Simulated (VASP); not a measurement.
The system is Ta3RhN4.

```xyz
8
Lattice="3.1095 0.0000 0.0000 0.0000 3.1095 0.0000 0.0000 0.0000 8.7888" Properties=species:S:1:pos:R:3 pbc="T T T"
Ta    1.5548    1.5548    6.5954
Ta    0.0000    0.0000    4.3944
Ta    1.5548    1.5548    2.1934
Rh    0.0000    0.0000    0.0000
N     0.0000    0.0000    2.2243
N     1.5548    1.5548    0.0000
N     0.0000    0.0000    6.5645
N     1.5548    1.5548    4.3944
```

The cell was generated, and may not be a known phase.

* Program: VASP 6.6.1
* Task: relaxation of cell and atoms
* Functional: PBE
* Potentials or basis: VASP PAW PBE potentials, release 64 (Ta_pv, Rh_pv, N)
* Cutoff: 600 eV
* k mesh: 4 × 4 × 2
* Occupations: gaussian, width 0.15 eV
* Spin: collinear spin, ferromagnetic start
* Starting moments: [0.0, 0.0, 0.0, 1.0, 0.0, 0.0, 0.0, 0.0] μB

At the start: pressure 3.8 GPa; volume 10.62 Å³/atom.

Question: How do energy, volume and symmetry change on relaxing?

Answer: Over 24 steps the energy falls by 110.6 meV/atom and the volume is 11.24 Å³/atom (+5.8 %); space group P4/mmm (No. 123, to 0.1 Å) before and after; moment 0.00 μB per cell.

The path:
| step | energy change (eV) | largest force (eV/Å) | pressure (GPa) | volume (Å³) |
| --- | --- | --- | --- | --- |
| 1 | 0.0000 | 1.0452 | 3.79 | 84.98 |
| 2 | -0.0765 | 0.6903 | -7.26 | 88.11 |
| 3 | -0.0860 | 0.7745 | -4.70 | 87.31 |
| 4 | -0.1590 | 0.3303 | -0.23 | 86.20 |
| 5 | -0.1602 | 0.3950 | 0.47 | 86.05 |
| 6 | -0.1764 | 0.4072 | 0.31 | 86.18 |
| 7 | -0.2037 | 0.2481 | 0.22 | 86.57 |
| 8 | -0.2220 | 0.2359 | -0.16 | 86.81 |
| 9 | -0.2678 | 0.1858 | -0.98 | 87.51 |
| 10 | -0.5033 | 0.4557 | -1.77 | 88.84 |
| 11 | -0.6743 | 1.5549 | -2.06 | 91.22 |
| 12 | -0.7586 | 0.3017 | -2.16 | 89.90 |
| 13 | -0.8117 | 0.7028 | -2.31 | 90.57 |
| 14 | -0.8160 | 0.4577 | -2.36 | 90.42 |
| 15 | -0.8262 | 0.6109 | -1.99 | 90.41 |
| 16 | -0.8282 | 0.7239 | -1.73 | 90.41 |
| 17 | -0.8390 | 0.6611 | -1.39 | 90.28 |
| 18 | -0.8633 | 0.4737 | -0.34 | 89.88 |
| 19 | -0.8743 | 0.2578 | 2.12 | 89.08 |
| 20 | -0.8765 | 0.2029 | 1.35 | 89.32 |
| 21 | -0.8793 | 0.1755 | 0.65 | 89.53 |
| 22 | -0.8814 | 0.2293 | -0.77 | 89.98 |
| 23 | -0.8833 | 0.1692 | -0.60 | 89.96 |
| 24 | -0.8849 | 0.0481 | -0.16 | 89.92 |

Final structure:
```
Ta Rh N
1.0
     2.99825    0.00000    0.00000
     0.00000    2.99825    0.00000
     0.00000    0.00000   10.00301
Ta Rh N
3 1 4
Direct
  0.50000 0.50000 0.79364
  0.00000 0.00000 0.50000
  0.50000 0.50000 0.20636
  0.00000 0.00000 0.00000
  0.00000 0.00000 0.28278
  0.50000 0.50000 0.00000
  0.00000 0.00000 0.71722
  0.50000 0.50000 0.50000
```

Caveat: the k points lie up to 0.52 Å⁻¹ apart in the final cell, too coarse for converged energies and pressures of a metal; the relaxation stopped at a loose force limit of 0.08 eV/Å, so its end isn't a converged minimum.

The PBE cell relaxation behind this (8 atoms in its input) took 28 min (wall time) on one MPI rank of virtual AMD Turin. Launch command: `mpirun -np 1 vasp_std > vasp.out`. The host was shared, so the time is rough.
